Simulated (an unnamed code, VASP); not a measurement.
Two plane-wave programs on Sr2Be2Te3

```
Sr Be Te
1.0
     3.93807    2.27365    4.56207
    -3.93807    2.27365    4.56207
     0.00000   -4.54729    4.56207
Sr Be Te
2 2 3
Cartesian
  0.0000 0.0000 0.0000
  0.0000 0.0000 6.8431
  0.0000 0.0000 3.6052
  0.0000 0.0000 10.0811
  0.0000 2.2736 4.5621
  -1.9690 -1.1368 4.5621
  1.9690 -1.1368 4.5621
```

Change from the starting cell: species swapped into the Ni3Sn2S2 type (R-3m, No. 166).

Alike in both runs: functional PBE; k mesh 3 × 3 × 3; occupations gaussian, width 0.2 eV; no spin polarisation.

The unnamed code relaxed the structure, and its values are those at the end. VASP's run is a single point on that final structure, the one shown.

|  | VASP | unnamed code |
| --- | --- | --- |
| version | VASP 6.6.1 | unnamed code |
| potentials or method | VASP PAW PBE potentials, release 64 (Sr_sv, Be, Te) | scalar-relativistic, plane waves, PAW |
| plane-wave cutoff (eV) | 520 | 420 |
| valence electrons in the cell | 42 | 72 |

|  | VASP | unnamed code | unnamed code less VASP |
| --- | --- | --- | --- |
| gap on the k mesh at the Fermi level (eV) | none | none | - |
| pressure (GPa) | 0.0 | -0.1 | -0.09 |
| rms of the force components (eV/Å) | 0.013 | 0.009 | -0.0035 |

A gap of «none» marks a metal or a gap that the smearing closes. With one functional, cell and mesh, what is left measures potentials, basis and numerics. VASP's potentials hold 42 valence electrons a cell and the unnamed code's 72, so a difference there can come from the potentials and not from the codes.

Neither program's run includes spin-orbit coupling.

Run times:

|  | unnamed code | VASP |
| --- | --- | --- |
| wall time | 155 s | not given |
| run on | 1 thread | 1 core |
| processor | Intel Xeon at 2.5 GHz (Skylake/Cascade Lake) | Intel Xeon Platinum 8259CL (Skylake/Cascade Lake) |
| launch command | `dft run input.yaml --threads 1 --pin off --max-ram 2560MiB --backend cpu --events-out ev --progress --plain --runs-dir out` | `mpirun -np 1 vasp_std > vasp.out` |

Each time is that of a single run on a shared host, so it is rough. The unnamed code's time covers its whole relaxation, of 14 steps. The unnamed code was a development build. These times show the scale of the cost.
